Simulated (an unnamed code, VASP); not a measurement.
**Bi2Te3: VASP beside the unnamed code**

```
Bi Te
1.0
     2.20850    1.27508    9.94667
    -2.20850    1.27508    9.94667
     0.00000   -2.55016    9.94667
Bi Te
2 3
Direct
  0.81200 0.81200 0.81200
  0.40200 0.40200 0.40200
  0.61100 0.61100 0.61100
  0.20000 0.20000 0.20000
  0.00000 0.00000 0.00000
```

Alike in both runs: task electric field gradients; functional PBE; k mesh 8 × 8 × 8; occupations fermi-dirac, width 0.08 eV; no spin polarisation.

```csv
,VASP,unnamed code
version,VASP 6.6.1,unnamed code
potentials or method,"VASP PAW PBE potentials, release 64 (Bi_d, Te), cutoff 520 eV","all-electron PAW with datasets made for the crystal, scalar-relativistic"
```

```csv
,VASP,unnamed code,unnamed code less VASP
pressure (GPa),1.6,1.7,+0.05
"traceless stress, the component that is largest in VASP (GPa)",-0.61,-0.60,+0.008
rms of the force components (eV/Å),0.487,0.484,-0.0027
size of Vzz on the site where it differs most (V/Å²),52.1,58.2,+6.09
```

Atom by atom the forces differ by 0.003 eV/Å (rms over components). The unnamed code ran all-electron here, and VASP with PAW potentials.

Spin-orbit coupling is off throughout.

Cost of the runs:

|  | VASP | unnamed code |
| --- | --- | --- |
| wall time | not given | 70 s |
| run on | 1 core | 2 threads |
| processor | AMD EPYC 9R45 (Zen 5) | Arm Neoverse V1 |
| launch command | `mpirun -np 1 vasp_std > vasp.out` | `dft run input.yaml --threads 2 --pin off --max-ram 6144MiB --backend cpu --events-out ev --progress --plain --runs-dir out` |

Each time is that of a single run on a shared host, so it is rough. A time includes anything else that the run computed. The unnamed code was a development build.
